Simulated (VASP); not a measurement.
A run of VASP 6.6.1 is set up as follows.

File INCAR:

```
  PREC = Accurate
  ENCUT = 520
  EDIFF = 1E-6
  ISMEAR = -1
  SIGMA = 0.01
  LREAL = F
  LASPH = T
  NELM = 120
  ALGO = Normal
  ISIF = 2
  LWAVE = F
  LCHARG = F
  GGA = PE
  NBANDS = 110
  NELECT = 184.0
  GGA_COMPAT = F
```

The input KPOINTS:

```
Automatic mesh
0
Gamma
  1 1 1
```

The input POSCAR:

```
Hf8O16F
1.0
   -3.6047748000      3.6047748000      5.2647067900
    3.6047748000     -3.6047748000      5.2647067900
    3.6047748000      3.6047748000     -5.2647067900
Hf O F
8 16 1
Direct
    0.0160758714      0.0009294329      0.5710194434
    0.0288587407      0.5206481307      0.0494571811
    0.5599609357      0.0765085436      0.0885983224
    0.5603523396      0.5322055051      0.6290129414
    0.0640048393      0.0186228088      0.0620310595
    0.0226990747      0.5165675128      0.5619181814
    0.4927353686      0.0197214927      0.5639072100
    0.5609199168      0.5594833499      0.1011970290
   -0.0671288264      0.2798196154      0.5975754713
    0.1424521909      0.9353838326      0.3415866644
    0.6303695375      0.4347148741      0.3392947043
    0.5449334416      0.8525193690      0.7348664333
    0.4125440798      0.1898911973      0.8445952019
    0.3264161495      0.6770499810      0.1520128248
    0.8857368649      0.2068658852      0.1840286944
    0.9082789838      0.6783445091      0.8358441698
    0.0880388032      0.2228748268     -0.0481859505
    0.1921615788      0.8666726468      0.8109134862
    0.6855655355      0.3653707761      0.8054447673
    0.6837327086      0.8329099887      0.1252928477
    0.4091164698      0.1442449999      0.3135585613
    0.3308236128      0.4759265746      0.7090644054
    0.7380866229     -0.1112618579      0.5329836416
    0.9149167759      0.6258222949      0.3054064570
    0.2424556760      0.5209954062      0.3757449703
```

Potentials or basis: VASP PAW PBE potentials, release 64 (Hf_pv, O, F).

Launch:

```sh
$ cat potpaw_PBE.64/Hf_pv/POTCAR potpaw_PBE.64/O/POTCAR potpaw_PBE.64/F/POTCAR > POTCAR
$ mpirun -np 1 vasp_gam > vasp.out
```

Question: Predict the largest force.

Answer: 0.101 eV/Å.

Forces on the atoms (eV/Å):
```
Hf   0.061 -0.007 -0.080
Hf  -0.030  0.075 -0.023
Hf  -0.057 -0.030  0.078
Hf   0.033 -0.032 -0.044
Hf  -0.013  0.019  0.056
Hf  -0.047  0.011 -0.015
Hf   0.001  0.005 -0.059
Hf   0.034  0.000  0.053
O   -0.036  0.031  0.062
O    0.006  0.045  0.025
O   -0.038  0.016 -0.001
O    0.009 -0.012  0.016
O   -0.035  0.067  0.010
O   -0.034  0.042 -0.052
O    0.017  0.052 -0.036
O    0.019  0.003 -0.022
O   -0.007 -0.049 -0.040
O    0.010 -0.039 -0.042
O    0.001 -0.031  0.068
O    0.046 -0.044 -0.056
O    0.004 -0.031 -0.039
O    0.046 -0.011  0.042
O    0.017 -0.047  0.069
O    0.035 -0.030 -0.028
F   -0.043 -0.002  0.059
```

Caveat: the k points lie up to 1.06 Å⁻¹ apart, too coarse for converged energies, forces and pressures; the cell carries a net charge on a neutralising background, which shifts energy and pressure.

The PBE single point behind this (25 atoms in its input) needed 98 s of wall time on one MPI rank of Intel Xeon 8481C. The host was shared with other jobs.
